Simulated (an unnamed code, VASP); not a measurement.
## Two plane-wave programs on WSe2

```xyz
3
Lattice="3.2080 0.0000 0.0000 -1.6040 2.7782 0.0000 0.0000 0.0000 24.7600" Properties=species:S:1:pos:R:3 pbc="T T T"
Se    1.6040    0.9261    7.3743
Se    1.6040    0.9261   10.7587
W     0.0000    1.8522    9.0671
```

Alike in both runs: task single point; functional PBEsol; dispersion D3(BJ); k mesh 12 × 12 × 1; occupations gaussian, width 0.04 eV; no spin polarisation.

|  | VASP | unnamed code |
| --- | --- | --- |
| version | VASP 6.6.1 | unnamed code |
| potentials or method | VASP PAW PBE potentials, release 64 (Se, W_sv), cutoff 400 eV | scalar-relativistic, plane waves, PAW |
| valence electrons in the cell | 26 | 46 |

The unnamed code gave:

| Quantity | Value |
| --- | --- |
| gap on the k mesh at the Fermi level (eV) | 1.59 |
| least direct gap on the mesh (eV) | 1.96 |
| rms of the force components (eV/Å) | 0.013 |

Task: What did VASP give for the same quantities?

Result: gap on the k mesh at the Fermi level (eV): 1.60; least direct gap on the mesh (eV): 1.96; rms of the force components (eV/Å): 0.042.

VASP's potentials were made for PBE, not for PBEsol, and the unnamed code warns of the same on its side. VASP's potentials hold 26 valence electrons a cell and the unnamed code's 46, so a difference there can come from the potentials and not from the codes. The unnamed code's warnings: xc potential rough in thin density.

Spin-orbit coupling is off throughout.

Run times:

- unnamed code: 7 s of wall time on 2 threads of an Intel Xeon Platinum 8488C (Sapphire Rapids), started by `dft run input.yaml --threads 2 --pin off --max-ram 5120MiB --backend cpu --events-out ev --progress --plain --runs-dir out`.

Each time is that of a single run on a shared host, so it is rough. A run may also have computed things that aren't shown. The unnamed code was a development build. These times show the scale of the cost.
